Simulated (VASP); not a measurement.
Wanted: the native input for a VASP 6.6.1 run.

| Property | Result |
| --- | --- |
| Task | electric field gradients |
| Functional | r2SCAN |
| Potentials or basis | VASP PAW PBE potentials, release 64 (Li_sv, H, O) |
| Cutoff | 520 eV |
| k mesh | 4 × 4 × 7 |
| Occupations | fermi-dirac, width 0.02 eV |
| Spin | no spin polarisation |
| Dipole correction | no |
| Further INCAR settings | ALGO = Normal; EDIFF = 1e-08; NBANDS = 30 |

Crystal: LiH3O2.

```
CELL_PARAMETERS angstrom
3.70765 -4.15270 0.00000
3.70765 4.15270 0.00000
-1.09836 0.00000 3.00027
ATOMIC_POSITIONS crystal
Li 0.65333 0.34667 0.50000
Li 0.34667 0.65333 0.50000
H 0.26224 0.26224 0.66644
H 0.73776 0.73776 0.33356
H 0.98114 0.24447 0.13668
H 0.75553 0.01886 0.86332
H 0.01886 0.75553 0.86332
H 0.24447 0.98114 0.13668
O 0.28417 0.28417 0.38253
O 0.71583 0.71583 0.61747
O 0.79281 0.20719 0.00000
O 0.20719 0.79281 0.00000
```

One way to write it, as run:

POSCAR

```
LiH3O2
1.0
    3.7076500000     -4.1527000000      0.0000000000
    3.7076500000      4.1527000000      0.0000000000
   -1.0983600000      0.0000000000      3.0002700000
Li H O
2 6 4
Direct
    0.6533332788      0.3466667212      0.5000000000
    0.3466667212      0.6533332788      0.5000000000
    0.2622443233      0.2622443233      0.6664436583
    0.7377556767      0.7377556767      0.3335563417
    0.9811373116      0.2444744643      0.1366770058
    0.7555255357      0.0188626884      0.8633229942
    0.0188626884      0.7555255357      0.8633229942
    0.2444744643      0.9811373116      0.1366770058
    0.2841673939      0.2841673939      0.3825303160
    0.7158326061      0.7158326061      0.6174696840
    0.7928096125      0.2071903875      0.0000000000
    0.2071903875      0.7928096125      0.0000000000
```

INCAR.step1

```
ALGO = Normal
EDIFF = 1E-4
ENCUT = 520
GGA = PE
ISMEAR = -1
LASPH = True
LCHARG = False
LREAL = False
LWAVE = True
NBANDS = 30
NELM = 100
PREC = Accurate
SIGMA = 0.02
```

INCAR.step2

```
ALGO = Normal
EDIFF = 1E-8
ENCUT = 520
ISIF = 2
ISMEAR = -1
ISTART = 1
LASPH = True
LCHARG = False
LEFG = True
LMIXTAU = True
LREAL = False
LWAVE = False
METAGGA = R2SCAN
NBANDS = 30
NELM = 100
PREC = Accurate
SIGMA = 0.02
```

KPOINTS

```
k-points
0
Gamma
  4 4 7
```

Potentials or basis: VASP PAW PBE potentials, release 64 (Li_sv, H, O).

Launch:

```console
$ cat potpaw_PBE.64/Li_sv/POTCAR potpaw_PBE.64/H/POTCAR potpaw_PBE.64/O/POTCAR > POTCAR
$ cp INCAR.step1 INCAR
$ mpirun -np 1 vasp_std > vasp.out
$ cp INCAR.step2 INCAR
$ mpirun -np 1 vasp_std > vasp.out
```

It gave:

```
Largest force          : 0.401 eV/Å
Band gap on the k mesh : 5.37 eV, indirect (least direct gap 5.53 eV)
```

Caveat: without QUAD_EFG the Cq values of the log hold for a quadrupole moment of 1 mb, not for the nuclei; the PAW data sets were made with another functional, which shifts forces and pressure a little.

Run time: 12 min on 1 thread of AMD EPYC 7R43 64-Core Processor (Zen 3), on a shared host, peak memory 0.22 GiB.
